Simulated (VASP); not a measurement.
## ZrH4: single point with PBE

Crystal: ZrH4.

```
Zr H
1.0
     1.88735   -3.54758    0.00000
     1.88735    3.54758    0.00000
    -0.65778    0.00000    5.26621
Zr H
2 8
Direct
  0.18823 0.81177 0.75000
  0.81177 0.18823 0.25000
  0.65986 0.28592 0.58032
  0.71408 0.34014 0.91968
  0.16527 0.28904 0.64427
  0.71096 0.83473 0.85573
  0.83473 0.71096 0.35573
  0.28904 0.16527 0.14427
  0.28592 0.65986 0.08032
  0.34014 0.71408 0.41968
```

The cell was generated, and may not be a known phase.

```json
{"Program": "VASP 6.6.1", "Task": "single point", "Functional": "PBE", "Potentials or basis": "VASP PAW PBE potentials, release 64 (Zr_sv, H)", "Cutoff": "500 eV", "k mesh": "6 × 6 × 4", "Occupations": "gaussian, width 0.1 eV", "Spin": "no spin polarisation"}
```

The pressure is -0.2 GPa. The largest force is 0.062 eV/Å. The band gap on the k mesh is zero (bands 16 and 17 overlap by 1.32 eV).

Forces in eV/Å, atoms in the order of the input:
```
Zr   0.000 -0.010  0.000
Zr   0.000  0.010  0.000
H    0.048 -0.001 -0.038
H   -0.048 -0.001  0.038
H    0.002 -0.011 -0.052
H   -0.002 -0.011  0.052
H   -0.002  0.011  0.052
H    0.002  0.011 -0.052
H    0.048  0.001 -0.038
H   -0.048  0.001  0.038
```

Stress tensor (GPa, compression positive):
```
 0.60  0.00 -0.71
 0.00 -2.29  0.00
-0.71  0.00  1.19
```

Levels at points of the mesh, in eV from the Fermi level:
| k point | band 14 | band 15 | band 16 | band 17 | band 18 | band 19 |
| --- | --- | --- | --- | --- | --- | --- |
| (0.00, 0.00, 0.00) | -3.25 | -2.32 | -1.39 | -0.66 | 0.89 | 1.03 |
| (0.50, 0.00, 0.00) | -4.00 | -2.93 | 0.64 | 1.20 | 1.30 | 2.26 |
| (0.50, 0.50, 0.00) | -3.79 | -0.63 | -0.21 | 0.16 | 1.95 | 1.98 |
| (0.00, 0.00, 0.50) | -3.99 | -2.05 | -2.05 | 1.05 | 1.05 | 2.38 |
| (0.50, 0.00, 0.50) | -3.72 | -3.56 | -0.20 | 1.67 | 1.76 | 2.05 |
| (0.50, 0.50, 0.50) | -3.48 | -1.85 | -1.85 | 1.45 | 1.45 | 2.27 |

Wall time 90 s on 1 thread of Intel(R) Xeon(R) Processor (Emerald Rapids) (shared host), peak memory 0.22 GiB.
